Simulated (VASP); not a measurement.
# La2O3 (P-62m) in VASP: single point with r2SCAN

Aim: the single point of La2O3 with r2SCAN.

All numbers are computed with VASP 6.6.1; they aren't measurements. Logs are shortened: lines on timing, memory, paths and dates and some standing lists are left out, and cuts for length are marked.

## 1. The cell of the first run

It takes space group P-62m (No. 189, hexagonal). The conventional cell has a = 6.267 Å, b = 6.267 Å, c = 3.300 Å, α = 90.00°, β = 90.00°, γ = 120.00°. Within 3.3 Å of La (site symmetry -6) lie 6 O at 2.45 Å and 2 La at 3.30 Å. Within 3.3 Å of O (site symmetry m2m) lie 4 La at 2.45 Å and 6 O at 3.13 to 3.30 Å.

## 2. Single point, r2SCAN

The input, POSCAR:

```
La2O3
1.0
    6.2667802800      0.0000000000      0.0000000000
   -3.1333901400      5.4271909200      0.0000000000
    0.0000000000      0.0000000000      3.2997660000
La O
2 3
Direct
    0.3333333300      0.6666666700      0.5000000000
    0.6666666700      0.3333333300      0.5000000000
    0.4919860000      0.4919860000      0.0000000000
    0.0000000000      0.5080140000      0.0000000000
    0.5080140000      0.0000000000      0.0000000000
```

The input, INCAR.step1:

```
ALGO = Normal
EDIFF = 1E-4
ENCUT = 520
GGA = PE
ISMEAR = 0
LASPH = T
LCHARG = F
LREAL = F
LWAVE = T
NBANDS = 28
NELM = 60
PREC = Accurate
SIGMA = 0.01
```

The input, INCAR.step2:

```
ALGO = Normal
EDIFF = 1E-6
ENCUT = 520
ISIF = 2
ISMEAR = 0
ISTART = 1
LASPH = T
LCHARG = F
LMIXTAU = T
LREAL = F
LWAVE = F
METAGGA = R2SCAN
NBANDS = 28
NELM = 60
PREC = Accurate
SIGMA = 0.01
```

The input, KPOINTS:

```
k-points
0
Gamma
  6 6 6
```

Potentials or basis: VASP PAW PBE potentials, release 64 (La, O).

Launch:

```
cat potpaw_PBE.64/La/POTCAR potpaw_PBE.64/O/POTCAR > POTCAR
cp INCAR.step1 INCAR
mpirun -np 1 vasp_std > vasp.out
cp INCAR.step2 INCAR
mpirun -np 1 vasp_std > vasp.out
```

OUTCAR:

```text
EDIFF = 1E-6
   ENCUT = 520
   ISIF = 2
   ISMEAR = 0
   ISTART = 1
   LASPH = T
   LREAL = F
   METAGGA = R2SCAN
   NELM = 60
   PREC = Accurate

 ion  position               nearest neighbor table
   1  0.333  0.667  0.500-   4 2.45   4 2.45   5 2.45   5 2.45   3 2.45   3 2.45   2 3.62   2 3.62
                             2 3.62
   2  0.667  0.333  0.500-   5 2.45   5 2.45   4 2.45   4 2.45   3 2.45   3 2.45   1 3.62   1 3.62
                             1 3.62
   3  0.492  0.492  0.000-   1 2.45   1 2.45   2 2.45   2 2.45
   4  0.000  0.508  0.000-   1 2.45   1 2.45   2 2.45   2 2.45
   5  0.508  0.000  0.000-   2 2.45   2 2.45   1 2.45   1 2.45

  LATTYP: Found a hexagonal cell.
 ALAT       =     6.2667802800
 C/A-ratio  =     0.5265488580

  Lattice vectors:

 A1 = (   6.2667802800,   0.0000000000,   0.0000000000)
 A2 = (  -3.1333901400,   5.4271909200,   0.0000000000)
 A3 = (   0.0000000000,   0.0000000000,   3.2997660000)

Analysis of symmetry for initial positions (statically):
=====================================================================
 Subroutine PRICEL returns:
 Original cell was already a primitive cell.

 Routine SETGRP: Setting up the symmetry group for a
 hexagonal supercell.

 Subroutine GETGRP returns: Found 12 space group operations
 (whereof 12 operations were pure point group operations)
 out of a pool of 24 trial point group operations.

The static configuration has the point symmetry D_3h.

Analysis of symmetry for dynamics (positions and initial velocities):
=====================================================================
 Subroutine PRICEL returns:
 Original cell was already a primitive cell.

 Routine SETGRP: Setting up the symmetry group for a
 hexagonal supercell.

 Subroutine GETGRP returns: Found 12 space group operations
 (whereof 12 operations were pure point group operations)
 out of a pool of 24 trial point group operations.

The dynamic configuration has the point symmetry D_3h.

 Subroutine INISYM returns: Found 12 space group operations
 (whereof 12 operations are pure point group operations),
 and found     1 'primitive' translations

----------------------------------------------------------------------------------------

                                     Primitive cell

  volume of cell :     112.2284

  direct lattice vectors                    reciprocal lattice vectors
     6.266780280  0.000000000  0.000000000     0.159571575  0.092128692  0.000000000
    -3.133390140  5.427190920  0.000000000     0.000000000  0.184257384  0.000000000
     0.000000000  0.000000000  3.299766000     0.000000000  0.000000000  0.303051792

  length of vectors
     6.266780280  6.266780278  3.299766000     0.184257384  0.184257384  0.303051792

  position of ions in fractional coordinates (direct lattice)
     0.333333330  0.666666670  0.500000000
     0.666666670  0.333333330  0.500000000
     0.491986000  0.491986000  0.000000000
     0.000000000  0.508014000  0.000000000
     0.508014000  0.000000000  0.000000000

  ion indices of the primitive-cell ions
   primitive index   ion index
                 1           1
                 2           2
                 3           3
                 4           4
                 5           5

----------------------------------------------------------------------------------------

 KPOINTS: k-points

Automatic generation of k-mesh.
 Grid dimensions read from file:
 generate k-points for:    6    6    6

 Generating k-lattice:

  Cartesian coordinates                     Fractional coordinates (reciprocal lattice)
     0.026595263  0.015354782  0.000000000     0.166666667  0.000000000  0.000000000
     0.000000000  0.030709564  0.000000000     0.000000000  0.166666667  0.000000000
     0.000000000  0.000000000  0.050508632     0.000000000  0.000000000  0.166666667

  Length of vectors
     0.030709564  0.030709564  0.050508632

  Shift w.r.t. Gamma in fractional coordinates (k-lattice)
     0.000000000  0.000000000  0.000000000

 Subroutine IBZKPT returns following result:
 ===========================================

 Found     28 irreducible k-points:

 Following reciprocal coordinates:
            Coordinates               Weight
  0.000000  0.000000  0.000000      1.000000
  0.166667  0.000000  0.000000      6.000000
  0.333333  0.000000  0.000000      6.000000
  0.500000  0.000000  0.000000      3.000000
  0.166667  0.166667  0.000000      6.000000
  0.333333  0.166667  0.000000     12.000000
[... 16 lines left out ...]
  0.166667  0.000000  0.500000      6.000000
  0.333333  0.000000  0.500000      6.000000
 [... further k-points ...]
   k-points           NKPTS =     28   k-points in BZ     NKDIM =     28   number of bands    NBANDS=     28
   number of dos      NEDOS =    301   number of ions     NIONS =      5
   total plane-waves  NPLWV =  64512
   dimension x,y,z NGX =    48 NGY =   48 NGZ =   28
   dimension x,y,z NGXF=    96 NGYF=   96 NGZF=   56
   ions per type =               2   3
   NGX,Y,Z   is equivalent  to a cutoff of  12.73, 12.73, 14.11 a.u.
   NGXF,Y,Z  is equivalent  to a cutoff of  25.47, 25.47, 28.21 a.u.
 SYSTEM =  unknown system
   PREC   = accura    normal or accurate (medium, high low for compatibility)
   ISTART =      1    job   : 0-new  1-cont  2-samecut
   ICHARG =      0    charge: 1-file 2-atom 10-const
   ISPIN  =      1    spin polarized calculation?
   LNONCOLLINEAR =      F non collinear calculations
   LSORBIT =      F    spin-orbit coupling
   LASPH  =      T    aspherical Exc in radial PAW
   ENCUT  =  520.0 eV  38.22 Ry    6.18 a.u.  11.65 11.65  6.14*2*pi/ulx,y,z
   NELM   =     60;   NELMIN=  2; NELMDL=  0     # of ELM steps
   EDIFF  = 0.1E-05   stopping-criterion for ELM
   LREAL  =      F    real-space projection
   EDIFFG = 0.1E-04   stopping-criterion for IOM
   NSW    =      0    number of steps for IOM
   IBRION =     -1    ionic relax: 0-MD 1-quasi-New 2-CG
   NFREE  =      0    steps in history (QN), initial steepest desc. (CG)
   ISIF   =      2    stress and relaxation
   ISYM   =      2    0-nonsym 1-usesym 2-fastsym
   POTIM  = 0.5000    time-step for ionic-motion
   TEBEG  =    0.0;   TEEND  =   0.0 temperature during run
   PSTRESS=    0.0 pullay stress
   NELECT =      40.0000    total number of electrons
   NUPDOWN=      -1.0000    fix difference up-down
   EMIN   =  10.00;   EMAX   =-10.00  energy-range for DOS
   EFERMI =   0.00;   METHOD = LEGACY
   ISMEAR =     0;   SIGMA  =   0.01  broadening in eV -4-tet -1-fermi 0-gaus
   EFERMI_NEDOS =   21; number of points for ismear=-14 and -15
   IALGO  =     38    algorithm
   IMIX   =      4    mixing-type and parameters
     AMIX     =   0.40;   BMIX     =  1.00
     AMIX_MAG =   1.60;   BMIX_MAG =  1.00
  volume/ion in A,a.u.               =      22.45       151.47
  Fermi-wavevector in a.u.,A,eV,Ry     =   1.160719  2.193442 18.330716  1.347270
  Thomas-Fermi vector in A             =   2.297299
   LORBIT       =      0    0 simple, 1 ext, 2 COOP (PROOUT), +10 PAW based schemes
   METAGGA = R2SCAN    functional components
   LHFCALC =     F    Hartree Fock is set to
   AEXX    =    0.0000 exact exchange contribution
   IVDW    =     0    specifies the selected vdW correction
   LEPSILON=     F    determine dielectric tensor
   LRPA    =     F    only Hartree local field effects (RPA)
 non-spin polarized calculation
 Gauss-broadening in eV      SIGMA  =   0.01
  energy-cutoff  :      520.00
  volume of cell :      112.23
 maximum number of plane-waves:      3044
 NGX is ok and might be reduce to    48

 number of electron      39.9999994 magnetization

 Free energy of the ion-electron system (eV)
  ---------------------------------------------------
  ext. energy  EPLUGINS =         0.00000000
  ---------------------------------------------------
  free energy    TOTEN  =       -94.71779254 eV

  energy without entropy =      -94.71779254  energy(sigma->0) =      -94.71779254

 E-fermi :   3.2335     XC(G=0):  -8.8686

 val. band max:        3.1624279387   @ k =   0.0000   0.0000   0.5000
 cond. band min:       5.0466524162   @ k =   0.0000   0.0000   0.0000
 fundamental gap:      1.8842244776
 Fermi energy:         3.2334782547

 k-point     1 :       0.0000    0.0000    0.0000
  band No.  band energies     occupation
      1     -28.3194      2.00000
      2     -28.0792      2.00000
      3     -15.2520      2.00000
      4     -15.2520      2.00000
      5     -13.6876      2.00000
      6     -11.4009      2.00000
[... 20 lines left out ...]
     27       8.6263      0.00000
     28       8.6286      0.00000

 k-point     2 :       0.1667    0.0000    0.0000
  band No.  band energies     occupation
      1     -28.3057      2.00000
      2     -28.0939      2.00000
      3     -15.2554      2.00000
      4     -15.1827      2.00000
      5     -13.8252      2.00000
      6     -11.3810      2.00000
[... 20 lines left out ...]
     27       8.6364      0.00000
     28       8.6385      0.00000

 k-point     3 :       0.3333    0.0000    0.0000
  band No.  band energies     occupation
      1     -28.2702      2.00000
      2     -28.1315      2.00000
      3     -15.2623      2.00000
      4     -14.9986      2.00000
      5     -14.1272      2.00000
      6     -11.3400      2.00000
[... 20 lines left out ...]
     27       8.6309      0.00000
     28       8.6630      0.00000

 k-point     4 :       0.5000    0.0000    0.0000
  band No.  band energies     occupation
      1     -28.2414      2.00000
      2     -28.1614      2.00000
      3     -15.2656      2.00000
      4     -14.8459      2.00000
      5     -14.3317      2.00000
      6     -11.3189      2.00000
[... 578 lines left out ...]
     27       8.2923      0.00000
     28       8.2954      0.00000

 k-point    23 :       0.1667    0.0000    0.5000
  band No.  band energies     occupation
      1     -27.9578      2.00000
      2     -27.8063      2.00000
      3     -15.8499      2.00000
      4     -14.2258      2.00000
      5     -13.9311      2.00000
      6     -12.2828      2.00000
[... 20 lines left out ...]
     27       8.3123      0.00000
     28       8.3666      0.00000

 k-point    24 :       0.3333    0.0000    0.5000
  band No.  band energies     occupation
      1     -27.9321      2.00000
      2     -27.8329      2.00000
      3     -15.6698      2.00000
      4     -14.6990      2.00000
      5     -13.9318      2.00000
      6     -11.8803      2.00000
[... 20 lines left out ...]
     27       8.3651      0.00000
     28       8.5231      0.00000

 [... further k-points ...]

------------------------ aborting loop because EDIFF is reached ----------------------------------------

  FORCE on cell =-STRESS in cart. coord.  units (eV):
  Direction    XX          YY          ZZ          XY          YZ          ZX
  --------------------------------------------------------------------------------------
  -------------------------------------------------------------------------------------
  Total        1.3990532      1.3990531     -0.5900257      0.0000000      0.0000000      0.0000000
  in kB       19.9729440     19.9729440     -8.4232325      0.0000000      0.0000000      0.0000000
  external PRESSURE =      10.5075519 kB  Pullay stress =       0.0000000 kB

 VOLUME and BASIS-vectors are now :
 -----------------------------------------------------------------------------
  energy-cutoff  :      520.00
  volume of cell :      112.23
      direct lattice vectors                 reciprocal lattice vectors
     6.266780280  0.000000000  0.000000000     0.159571575  0.092128692  0.000000000
    -3.133390140  5.427190920  0.000000000     0.000000000  0.184257384  0.000000000
     0.000000000  0.000000000  3.299766000     0.000000000  0.000000000  0.303051792

 POSITION                                       TOTAL-FORCE (eV/Angst)
 -----------------------------------------------------------------------------------
     -0.00000      3.61813      1.64988        -0.000000      0.000000     -0.000000
      3.13339      1.80906      1.64988        -0.000000      0.000000     -0.000000
      1.54158      2.67010      0.00000         0.025889      0.044841      0.000000
     -1.59181      2.75709      0.00000         0.025889     -0.044841     -0.000000
      3.18361      0.00000      0.00000        -0.051778     -0.000000     -0.000000
 -----------------------------------------------------------------------------------
    total drift:                               -0.000000     -0.000000     -0.000000

  FREE ENERGIE OF THE ION-ELECTRON SYSTEM (eV)
  ---------------------------------------------------
  free  energy   TOTEN  =       -94.7177925364 eV

  energy  without entropy=      -94.7177925364  energy(sigma->0) =      -94.71779254
```

Run time: 3.7 min. Hardware: 1 thread of Intel Xeon 6975P-C (Granite Rapids), shared host; peak memory 0.32 GiB.

What came out:

* Free energy: -94.7178 eV
* Pressure: 1.1 GPa
* Largest force: 0.052 eV/Å
* Band gap on the k mesh: 1.88 eV (least direct gap 2.41 eV)

Forces in eV/Å, atoms in the order of the input:
```
La   0.000  0.000  0.000
La   0.000  0.000  0.000
O    0.026  0.045  0.000
O    0.026 -0.045  0.000
O   -0.052  0.000  0.000
```

Caveat: the PAW data sets were made with another functional, which shifts forces and pressure a little; spin-orbit coupling is left out, which moves the levels of the heavy elements.
